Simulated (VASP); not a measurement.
# Mo3N2 (Pm-3m) in VASP: a series of runs, part 2 of 3

VASP 6.6.1.

**4. Single point, PBE**

Contents of INCAR:

```
  ALGO = Fast
  EDIFF = 1E-7
  ENCUT = 520
  GGA = PE
  ISIF = 2
  ISMEAR = 0
  LASPH = T
  LCHARG = F
  LREAL = F
  LWAVE = F
  NBANDS = 34
  NELM = 60
  PREC = Accurate
  SIGMA = 0.1
```

Contents of KPOINTS:

```
k-points
0
Gamma
  10 10 10
```

Contents of POSCAR:

```
Mo3N2
1.0
    4.0309543595      0.0000000000      0.0000000000
    0.0000000000      4.0309543595      0.0000000000
    0.0000000000      0.0000000000      4.0309543595
Mo N
3 2
Direct
    0.5000000000      0.0000000000      0.0000000000
    0.0000000000      0.5000000000      0.0000000000
    0.0000000000      0.0000000000      0.5000000000
    0.5000000000      0.5000000000      0.5000000000
    0.0000000000      0.0000000000      0.0000000000
```

Potentials or basis: VASP PAW PBE potentials, release 64 (Mo_sv, N).

The run is started by

```bash
> cat potpaw_PBE.64/Mo_sv/POTCAR potpaw_PBE.64/N/POTCAR > POTCAR
> mpirun -np 1 vasp_std > vasp.out
```

OUTCAR:

```text
EDIFF = 1E-7
   ENCUT = 520
   GGA = PE
   ISIF = 2
   ISMEAR = 0
   LASPH = T
   LREAL = F
   NELM = 60
   PREC = Accurate

 ion  position               nearest neighbor table
   1  0.500  0.000  0.000-   5 2.02   5 2.02   2 2.85   3 2.85   2 2.85   2 2.85   3 2.85   3 2.85
                             3 2.85   2 2.85
   2  0.000  0.500  0.000-   5 2.02   5 2.02   1 2.85   3 2.85   1 2.85   3 2.85   3 2.85   3 2.85
                             1 2.85   1 2.85
   3  0.000  0.000  0.500-   5 2.02   5 2.02   1 2.85   1 2.85   2 2.85   2 2.85   2 2.85   2 2.85
                             1 2.85   1 2.85
   4  0.500  0.500  0.500-
   5  0.000  0.000  0.000-   1 2.02   2 2.02   3 2.02   3 2.02   2 2.02   1 2.02

  LATTYP: Found a simple cubic cell.
 ALAT       =     4.0309543595

  Lattice vectors:

 A1 = (   4.0309543595,   0.0000000000,   0.0000000000)
 A2 = (   0.0000000000,   4.0309543595,   0.0000000000)
 A3 = (   0.0000000000,   0.0000000000,   4.0309543595)

Analysis of symmetry for initial positions (statically):
=====================================================================
 Subroutine PRICEL returns:
 Original cell was already a primitive cell.

 Routine SETGRP: Setting up the symmetry group for a
 simple cubic supercell.

 Subroutine GETGRP returns: Found 48 space group operations
 (whereof 48 operations were pure point group operations)
 out of a pool of 48 trial point group operations.

The static configuration has the point symmetry O_h .

Analysis of symmetry for dynamics (positions and initial velocities):
=====================================================================
 Subroutine PRICEL returns:
 Original cell was already a primitive cell.

 Routine SETGRP: Setting up the symmetry group for a
 simple cubic supercell.

 Subroutine GETGRP returns: Found 48 space group operations
 (whereof 48 operations were pure point group operations)
 out of a pool of 48 trial point group operations.

The dynamic configuration has the point symmetry O_h .

 Subroutine INISYM returns: Found 48 space group operations
 (whereof 48 operations are pure point group operations),
 and found     1 'primitive' translations

----------------------------------------------------------------------------------------

                                     Primitive cell

  volume of cell :      65.4973

  direct lattice vectors                    reciprocal lattice vectors
     4.030954359  0.000000000  0.000000000     0.248080209  0.000000000  0.000000000
     0.000000000  4.030954359  0.000000000     0.000000000  0.248080209  0.000000000
     0.000000000  0.000000000  4.030954359     0.000000000  0.000000000  0.248080209

  length of vectors
     4.030954359  4.030954359  4.030954359     0.248080209  0.248080209  0.248080209

  position of ions in fractional coordinates (direct lattice)
     0.500000000  0.000000000  0.000000000
     0.000000000  0.500000000  0.000000000
     0.000000000  0.000000000  0.500000000
     0.500000000  0.500000000  0.500000000
     0.000000000  0.000000000  0.000000000

  ion indices of the primitive-cell ions
   primitive index   ion index
                 1           1
                 2           2
                 3           3
[... 31 lines left out ...]
  0.000000  0.000000  0.000000      1.000000
  0.100000  0.000000  0.000000      6.000000
  0.200000  0.000000  0.000000      6.000000
  0.300000  0.000000  0.000000      6.000000
  0.400000  0.000000  0.000000      6.000000
  0.500000  0.000000  0.000000      3.000000
[... 16 lines left out ...]
  0.200000  0.100000  0.100000     24.000000
  0.300000  0.100000  0.100000     24.000000
 [... further k-points ...]
   k-points           NKPTS =     56   k-points in BZ     NKDIM =     56   number of bands    NBANDS=     34
   number of dos      NEDOS =    301   number of ions     NIONS =      5
   total plane-waves  NPLWV =  27000
   dimension x,y,z NGX =    30 NGY =   30 NGZ =   30
   dimension x,y,z NGXF=    60 NGYF=   60 NGZF=   60
   ions per type =               3   2
   NGX,Y,Z   is equivalent  to a cutoff of  12.37, 12.37, 12.37 a.u.
   NGXF,Y,Z  is equivalent  to a cutoff of  24.75, 24.75, 24.75 a.u.
 SYSTEM =  unknown system
   PREC   = accura    normal or accurate (medium, high low for compatibility)
   ISTART =      0    job   : 0-new  1-cont  2-samecut
   ICHARG =      2    charge: 1-file 2-atom 10-const
   ISPIN  =      1    spin polarized calculation?
   LNONCOLLINEAR =      F non collinear calculations
   LSORBIT =      F    spin-orbit coupling
   LASPH  =      T    aspherical Exc in radial PAW
   ENCUT  =  520.0 eV  38.22 Ry    6.18 a.u.   7.49  7.49  7.49*2*pi/ulx,y,z
   NELM   =     60;   NELMIN=  2; NELMDL= -5     # of ELM steps
   EDIFF  = 0.1E-06   stopping-criterion for ELM
   LREAL  =      F    real-space projection
   EDIFFG = 0.1E-05   stopping-criterion for IOM
   NSW    =      0    number of steps for IOM
   IBRION =     -1    ionic relax: 0-MD 1-quasi-New 2-CG
   NFREE  =      0    steps in history (QN), initial steepest desc. (CG)
   ISIF   =      2    stress and relaxation
   ISYM   =      2    0-nonsym 1-usesym 2-fastsym
   POTIM  = 0.5000    time-step for ionic-motion
   TEBEG  =    0.0;   TEEND  =   0.0 temperature during run
   PSTRESS=    0.0 pullay stress
   NELECT =      52.0000    total number of electrons
   NUPDOWN=      -1.0000    fix difference up-down
   EMIN   =  10.00;   EMAX   =-10.00  energy-range for DOS
   EFERMI =   0.00;   METHOD = LEGACY
   ISMEAR =     0;   SIGMA  =   0.10  broadening in eV -4-tet -1-fermi 0-gaus
   EFERMI_NEDOS =   21; number of points for ismear=-14 and -15
   IALGO  =     68    algorithm
   IMIX   =      4    mixing-type and parameters
     AMIX     =   0.40;   BMIX     =  1.00
     AMIX_MAG =   1.60;   BMIX_MAG =  1.00
  volume/ion in A,a.u.               =      13.10        88.40
  Fermi-wavevector in a.u.,A,eV,Ry     =   1.515891  2.864619 31.265188  2.297926
  Thomas-Fermi vector in A             =   2.625354
   LORBIT       =      0    0 simple, 1 ext, 2 COOP (PROOUT), +10 PAW based schemes
   GGA     = PE    functional components
   LHFCALC =     F    Hartree Fock is set to
   AEXX    =    0.0000 exact exchange contribution
   IVDW    =     0    specifies the selected vdW correction
   LEPSILON=     F    determine dielectric tensor
   LRPA    =     F    only Hartree local field effects (RPA)
 non-spin polarized calculation
 RMM-DIIS sequential band-by-band and
 Gauss-broadening in eV      SIGMA  =   0.10
  energy-cutoff  :      520.00
  volume of cell :       65.50
 maximum number of plane-waves:      1791
 NGX is ok and might be reduce to    30

 number of electron      52.0000003 magnetization

 Free energy of the ion-electron system (eV)
  ---------------------------------------------------
  ext. energy  EPLUGINS =         0.00000000
  ---------------------------------------------------
  free energy    TOTEN  =       -45.31873882 eV

  energy without entropy =      -45.30904298  energy(sigma->0) =      -45.31389090

 E-fermi :  10.1906     XC(G=0): -12.6738

 val. band max:       10.1227267801   @ k =   0.4000   0.2000   0.1000
 cond. band min:      10.1974981058   @ k =   0.4000   0.4000   0.1000
 fundamental gap:      0.0747713257
 Fermi energy:        10.1906167849

 k-point     1 :       0.0000    0.0000    0.0000
  band No.  band energies     occupation
      1     -51.2362      2.00000
      2     -51.0141      2.00000
      3     -51.0141      2.00000
      4     -25.7941      2.00000
      5     -25.7941      2.00000
      6     -25.7941      2.00000
[... 877 lines left out ...]
     33      13.1148      0.00000
     34      13.4138      0.00000

 [... further k-points ...]

------------------------ aborting loop because EDIFF is reached ----------------------------------------

  FORCE on cell =-STRESS in cart. coord.  units (eV):
  Direction    XX          YY          ZZ          XY          YZ          ZX
  --------------------------------------------------------------------------------------
  -------------------------------------------------------------------------------------
  Total        0.1641497      0.1641497      0.1641497      0.0000000      0.0000000      0.0000000
  in kB        4.0153827      4.0153827      4.0153827      0.0000000      0.0000000      0.0000000
  external PRESSURE =       4.0153827 kB  Pullay stress =       0.0000000 kB

 VOLUME and BASIS-vectors are now :
 -----------------------------------------------------------------------------
  energy-cutoff  :      520.00
  volume of cell :       65.50
      direct lattice vectors                 reciprocal lattice vectors
     4.030954359  0.000000000  0.000000000     0.248080209  0.000000000  0.000000000
     0.000000000  4.030954359  0.000000000     0.000000000  0.248080209  0.000000000
     0.000000000  0.000000000  4.030954359     0.000000000  0.000000000  0.248080209

 POSITION                                       TOTAL-FORCE (eV/Angst)
 -----------------------------------------------------------------------------------
      2.01548      0.00000      0.00000         0.000000      0.000000      0.000000
      0.00000      2.01548      0.00000         0.000000      0.000000      0.000000
      0.00000      0.00000      2.01548         0.000000      0.000000      0.000000
      2.01548      2.01548      2.01548         0.000000      0.000000      0.000000
      0.00000      0.00000      0.00000         0.000000      0.000000      0.000000
 -----------------------------------------------------------------------------------
    total drift:                                0.000000     -0.000000      0.000000

  FREE ENERGIE OF THE ION-ELECTRON SYSTEM (eV)
  ---------------------------------------------------
  free  energy   TOTEN  =       -45.3187388244 eV

  energy  without entropy=      -45.3090429758  energy(sigma->0) =      -45.31389090
```

Wall time 2.5 min (1 thread of Oxide Virtual Turin-like, shared host); peak memory 0.19 GiB.

What came out:

| Property | Result |
| --- | --- |
| Free energy | -45.3187 eV |
| Pressure | 0.4 GPa |
| Band gap on the k mesh | zero (bands 26 and 27 overlap by 1.80 eV) |

**5. Single point, PBE, collinear spin**

Contents of INCAR:

```
PREC = Accurate ; ENCUT = 520
EDIFF = 1E-6 ; ISMEAR = 0
SIGMA = 0.1 ; LREAL = F
LASPH = T ; NELM = 150
ALGO = Normal ; ISIF = 2
LWAVE = F ; LCHARG = F
ISPIN = 2 ; MAGMOM = 1 1 1 0 0
LORBIT = 11 ; LMAXMIX = 4
GGA = PE ; NBANDS = 38
```

Contents of KPOINTS:

```
regular mesh
0
Gamma
  4 4 4
```

Changes to POSCAR since step 4:

```diff
@@ -2,5 +2,5 @@
 1.0
-    4.0309543595      0.0000000000      0.0000000000
-    0.0000000000      4.0309543595      0.0000000000
-    0.0000000000      0.0000000000      4.0309543595
+    4.0331124085      0.0000000000      0.0000000000
+    0.0000000000      4.0331124085      0.0000000000
+    0.0000000000      0.0000000000      4.0331124085
 Mo N
```

The run is started by

```bash
> cat potpaw_PBE.64/Mo_sv/POTCAR potpaw_PBE.64/N/POTCAR > POTCAR
> mpirun -np 1 vasp_std > vasp.out
```

Wall time 83 s (1 thread of Oxide Virtual Turin-like, shared host); peak memory 0.17 GiB.

Results (log left out):

```yaml
Free_energy: -45.3256 eV
Pressure: 0.1 GPa
Band_gap_on_the_k_mesh: zero (filled and empty bands overlap)
Net_moment: 0.00 μB per cell
Valence_electrons_inside_the_program's_atomic_spheres: Mo 12.44; N 3.36, 3.90
```

Levels at points of the mesh, in eV from the Fermi level:
Spin up:
| k point | band 23 | band 24 | band 25 | band 26 | band 27 | band 28 | band 29 | band 30 |
| --- | --- | --- | --- | --- | --- | --- | --- | --- |
| (0.00, 0.00, 0.00) | -2.31 | -2.11 | -2.11 | -2.11 | 0.46 | 0.46 | 0.46 | 1.09 |
| (0.50, 0.00, 0.00) | -1.10 | -0.62 | -0.62 | -0.50 | -0.33 | 0.81 | 1.35 | 1.36 |
| (0.50, 0.50, 0.00) | -1.45 | -1.45 | -0.23 | 0.05 | 0.69 | 0.69 | 1.49 | 1.65 |
| (0.50, 0.50, 0.50) | -1.55 | -1.55 | -1.55 | -1.55 | -1.55 | 1.30 | 1.30 | 3.04 |
Spin down:
```csv
k point,band 23,band 24,band 25,band 26,band 27,band 28,band 29,band 30
"(0.00, 0.00, 0.00)",-2.31,-2.11,-2.11,-2.11,0.46,0.46,0.46,1.09
"(0.50, 0.00, 0.00)",-1.10,-0.62,-0.62,-0.50,-0.33,0.81,1.35,1.36
"(0.50, 0.50, 0.00)",-1.45,-1.45,-0.23,0.05,0.69,0.69,1.49,1.65
"(0.50, 0.50, 0.50)",-1.55,-1.55,-1.55,-1.55,-1.55,1.30,1.30,3.04
```

Caveat: the k points lie up to 0.39 Å⁻¹ apart, too coarse for converged energies and pressures of a metal.

(Continued in part 3 of 3.)

The gap in the log of VASP goes by the Fermi energy; the results here count the filled bands.